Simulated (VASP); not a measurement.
# Zn3Sb2 (P1) in VASP: single point with r2SCAN

Aim: the single point of Zn3Sb2 with r2SCAN.

All numbers are computed with VASP 6.6.1; they aren't measurements. Logs are shortened: lines on timing, memory, paths and dates and some standing lists are left out, and cuts for length are marked.

### Step 1. The cell of the first run

The typed cell holds 5 atoms: a = 4.573 Å, b = 4.574 Å, c = 7.230 Å, α = 89.99°, β = 89.99°, γ = 120.01°.

### Step 2. Single point, r2SCAN

POSCAR reads:

```
Zn3Sb2
1.0
    4.5730231200     -0.0007709000      0.0002666200
   -2.2871786100      3.9607993200      0.0004573500
    0.0004214000      0.0010784600      7.2297532600
Zn Sb
3 2
Direct
    0.3584000000      0.7057320000      0.6393130000
    0.6747370000      0.3319170000      0.3849940000
    0.9949570000      0.0121130000      0.0168440000
    0.2987780000      0.6621980000      0.2238450000
    0.6649420000      0.3496100000      0.7654330000
```

INCAR.step1 reads:

```
PREC = Accurate ; ENCUT = 520
ISMEAR = -5 ; SIGMA = 0.0126
LREAL = F ; LASPH = T
NELM = 100 ; GGA = PE
ALGO = Normal ; EDIFF = 1E-4
LWAVE = T ; LCHARG = F
```

INCAR.step2 reads:

```
PREC = Accurate ; ENCUT = 520
EDIFF = 1E-7 ; ISMEAR = -1
SIGMA = 0.0126 ; LREAL = F
LASPH = T ; NELM = 100
ALGO = Normal ; ISIF = 2
LWAVE = F ; LCHARG = F
METAGGA = R2SCAN ; LMIXTAU = T
LORBIT = 11 ; ISTART = 1
```

KPOINTS reads:

```
regular mesh
0
Gamma
  5 5 3
```

Potentials or basis: VASP PAW PBE potentials, release 64 (Zn, Sb).

Started as:

```bash
$ cat potpaw_PBE.64/Zn/POTCAR potpaw_PBE.64/Sb/POTCAR > POTCAR
$ cp INCAR.step1 INCAR
$ mpirun -np 1 vasp_std > vasp.out
$ cp INCAR.step2 INCAR
$ mpirun -np 1 vasp_std > vasp.out
```

OUTCAR:

```text
PREC = Accurate
   ENCUT = 520
   EDIFF = 1E-7
   ISMEAR = -1
   LREAL = F
   LASPH = T
   NELM = 100
   ISIF = 2
   METAGGA = R2SCAN
   LORBIT = 11
   ISTART = 1

 ion  position               nearest neighbor table
   1  0.358  0.706  0.639-   5 2.71   5 2.78   5 2.89   4 3.01
   2  0.675  0.332  0.385-   4 2.73   5 2.75   4 2.90   4 3.03
   3  0.995  0.012  0.017-   4 2.98   4 2.99   4 3.14   5 3.19   5 3.21   5 3.22
   4  0.299  0.662  0.224-   2 2.73   2 2.90   3 2.98   3 2.99   1 3.01   2 3.03   3 3.14
   5  0.665  0.350  0.765-   1 2.71   2 2.75   1 2.78   1 2.89   3 3.19   3 3.21   3 3.22

  LATTYP: Found a triclinic cell.
 ALAT       =     4.5724075426
 B/A-ratio  =     2.3455112869
 C/A-ratio  =     1.0002918877
 COS(alpha) =     0.0000200582
 COS(beta)  =     0.5000113294
 COS(gamma) =     0.6396658301

  Lattice vectors:

 A1 = (  -2.2858445100,  -3.9600284200,  -0.0007239700)
 A2 = (  -6.8592890300,  -3.9603359800,  -7.2307438500)
 A3 = (   2.2871786100,  -3.9607993200,  -0.0004573500)

Analysis of symmetry for initial positions (statically):
=====================================================================
 Subroutine PRICEL returns:
 Original cell was already a primitive cell.

 Routine SETGRP: Setting up the symmetry group for a
 triclinic supercell.

 Subroutine GETGRP returns: Found  1 space group operations
 (whereof  1 operations were pure point group operations)
 out of a pool of  2 trial point group operations.

The static configuration has the point symmetry C_1 .

Analysis of symmetry for dynamics (positions and initial velocities):
=====================================================================
 Subroutine PRICEL returns:
 Original cell was already a primitive cell.

 Routine SETGRP: Setting up the symmetry group for a
 triclinic supercell.

 Subroutine GETGRP returns: Found  1 space group operations
 (whereof  1 operations were pure point group operations)
 out of a pool of  2 trial point group operations.

The dynamic configuration has the point symmetry C_1 .

 Subroutine INISYM returns: Found  1 space group operations
 (whereof  1 operations are pure point group operations),
 and found     1 'primitive' translations

----------------------------------------------------------------------------------------

                                     Primitive cell

  volume of cell :     130.9385
[... 104 lines left out ...]
   TEBEG  =    0.0;   TEEND  =   0.0 temperature during run
   PSTRESS=    0.0 pullay stress
   NELECT =      46.0000    total number of electrons
   NUPDOWN=      -1.0000    fix difference up-down
   EMIN   =  10.00;   EMAX   =-10.00  energy-range for DOS
   EFERMI =   0.00;   METHOD = LEGACY
   ISMEAR =    -1;   SIGMA  =   0.01  broadening in eV -4-tet -1-fermi 0-gaus
   EFERMI_NEDOS =   21; number of points for ismear=-14 and -15
   IALGO  =     38    algorithm
   IMIX   =      4    mixing-type and parameters
     AMIX     =   0.40;   BMIX     =  1.00
     AMIX_MAG =   1.60;   BMIX_MAG =  1.00
  volume/ion in A,a.u.               =      26.19       176.72
  Fermi-wavevector in a.u.,A,eV,Ry     =   1.155150  2.182917 18.155220  1.334371
  Thomas-Fermi vector in A             =   2.291781
   LORBIT       =     11    0 simple, 1 ext, 2 COOP (PROOUT), +10 PAW based schemes
   METAGGA = R2SCAN    functional components
   LHFCALC =     F    Hartree Fock is set to
   AEXX    =    0.0000 exact exchange contribution
   IVDW    =     0    specifies the selected vdW correction
   LEPSILON=     F    determine dielectric tensor
   LRPA    =     F    only Hartree local field effects (RPA)
 non-spin polarized calculation
  energy-cutoff  :      520.00
  volume of cell :      130.94
 maximum number of plane-waves:      3555
 NGX is ok and might be reduce to    36
   NGX = 17   NGY = 17   NGZ = 27

 number of electron      46.0000016 magnetization

 Free energy of the ion-electron system (eV)
  ---------------------------------------------------
  ext. energy  EPLUGINS =         0.00000000
  ---------------------------------------------------
  free energy    TOTEN  =       -77.28813703 eV

  energy without entropy =      -77.28707215  energy(sigma->0) =      -77.28760459

 E-fermi :   3.2128     XC(G=0):  -9.9608

 val. band max:        3.2024110156   @ k =   0.0000   0.0000   0.0000
 cond. band min:       3.2368191755   @ k =   0.4000   0.4000   0.0000
 fundamental gap:      0.0344081599
 Fermi energy:         3.2128283194

 k-point     1 :       0.0000    0.0000    0.0000
  band No.  band energies     occupation
      1      -7.6601      2.00000
      2      -6.3633      2.00000
      3      -4.2981      2.00000
      4      -4.2907      2.00000
      5      -4.2666      2.00000
      6      -4.2513      2.00000
[... 709 lines left out ...]
     26       6.4032      0.00000
     27       6.9435      0.00000

 [... further k-points ...]

------------------------ aborting loop because EDIFF is reached ----------------------------------------

  FORCE on cell =-STRESS in cart. coord.  units (eV):
  Direction    XX          YY          ZZ          XY          YZ          ZX
  --------------------------------------------------------------------------------------
  -------------------------------------------------------------------------------------
  Total       -5.8308120     -5.5576234     -2.6536791      0.1893450      0.2284730     -0.3789763
  in kB      -71.3464221    -68.0036584    -32.4706931      2.3168455      2.7956189     -4.6371935
  external PRESSURE =     -57.2735912 kB  Pullay stress =       0.0000000 kB

 VOLUME and BASIS-vectors are now :
 -----------------------------------------------------------------------------
  energy-cutoff  :      520.00
  volume of cell :      130.94
      direct lattice vectors                 reciprocal lattice vectors
     4.573023120 -0.000770900  0.000266620     0.218695016  0.126286271 -0.000031585
    -2.287178610  3.960799320  0.000457350     0.000042567  0.252498876 -0.000037668
     0.000421400  0.001078460  7.229753260    -0.000008068 -0.000020630  0.138317310

 POSITION                                       TOTAL-FORCE (eV/Angst)
 -----------------------------------------------------------------------------------
      0.02511      2.79568      4.62249        -0.125887     -0.255765     -0.201141
      2.32660      1.31455      2.78374        -0.164200     -0.037664     -0.009332
      4.52226      0.04723      0.12205         0.082177      0.018704      0.148523
     -0.14815      2.62284      1.61873         0.044557      0.037733      0.140221
      2.24150      1.38505      5.53423         0.163353      0.236992     -0.078271
 -----------------------------------------------------------------------------------
    total drift:                               -0.006256      0.007681     -0.002510

  FREE ENERGIE OF THE ION-ELECTRON SYSTEM (eV)
  ---------------------------------------------------
  free  energy   TOTEN  =       -77.2881370279 eV

  energy  without entropy=      -77.2870721491  energy(sigma->0) =      -77.28760459

 total charge

# of ion       s       p       d       tot
------------------------------------------
    1        0.566   0.323   9.756  10.644
    2        0.571   0.319   9.755  10.645
    3        0.570   0.214   9.764  10.547
    4        1.134   1.238   0.021   2.393
    5        1.133   1.258   0.023   2.415
--------------------------------------------------
tot          3.973   3.351  29.319  36.643
```

Run time: 3.7 min. Hardware: 1 thread of Intel Xeon 6975P-C (Granite Rapids), shared host; peak memory 0.34 GiB.

What came out:

| Property | Result |
| --- | --- |
| Free energy | -77.2881 eV |
| Pressure | -5.7 GPa |
| Largest force | 0.349 eV/Å |
| Band gap on the k mesh | zero (bands 23 and 24 overlap by 1.00 eV) |
| Valence electrons inside the program's atomic spheres | Zn 10.64, 10.55 (each value once); Sb 2.39, 2.42 |

Forces on the atoms (eV/Å):
```
Zn  -0.126 -0.256 -0.201
Zn  -0.164 -0.038 -0.009
Zn   0.082  0.019  0.149
Sb   0.045  0.038  0.140
Sb   0.163  0.237 -0.078
```

Stress tensor (GPa, compression positive):
```
-7.13  0.23 -0.46
 0.23 -6.80  0.28
-0.46  0.28 -3.25
```

Caveat: the cell stands under tension; the PAW data sets were made with another functional, which shifts forces and pressure a little; spin-orbit coupling is left out, which moves the levels of the heavy elements; tetrahedron occupations give inexact forces and stress in metals.
